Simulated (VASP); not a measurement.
## TiSi (zincblende type): single point with PBE

TiSi (zincblende type):

```xyz
2
Lattice="0.0000 2.8463 2.8463 2.8463 0.0000 2.8463 2.8463 2.8463 0.0000" Properties=species:S:1:pos:R:3 pbc="T T T"
Ti    0.0000    0.0000    0.0000
Si    1.4232    1.4232    1.4232
```

- Program: VASP 6.6.1
- Task: single point
- Functional: PBE
- Potentials or basis: VASP PAW PBE potentials, release 64 (Ti_sv, Si)
- Cutoff: 500 eV
- k mesh: 12 × 12 × 12
- Occupations: fermi-dirac, width 0.05 eV
- Spin: no spin polarisation

The pressure is 3.5 GPa and the band gap on the k mesh is 0.07 eV.

Levels at points of the mesh, in eV from the valence-band top:
```csv
k point,band 5,band 6,band 7,band 8,band 9,band 10,band 11,band 12
"(0.00, 0.00, 0.00)",-8.06,-1.01,-1.01,-1.01,1.10,1.10,5.95,6.43
"(0.50, 0.00, 0.00)",-6.49,-2.65,-0.74,-0.74,1.35,1.35,1.55,4.32
"(0.50, 0.50, 0.00)",-5.93,-2.73,0.00,0.00,0.07,1.68,1.75,2.19
```

Run time: 48 s on 1 thread of Intel Xeon 8481C, with other jobs on the host, peak memory 0.2 GiB.

Caveat: the cell stands under pressure. A k mesh can miss the band edges.
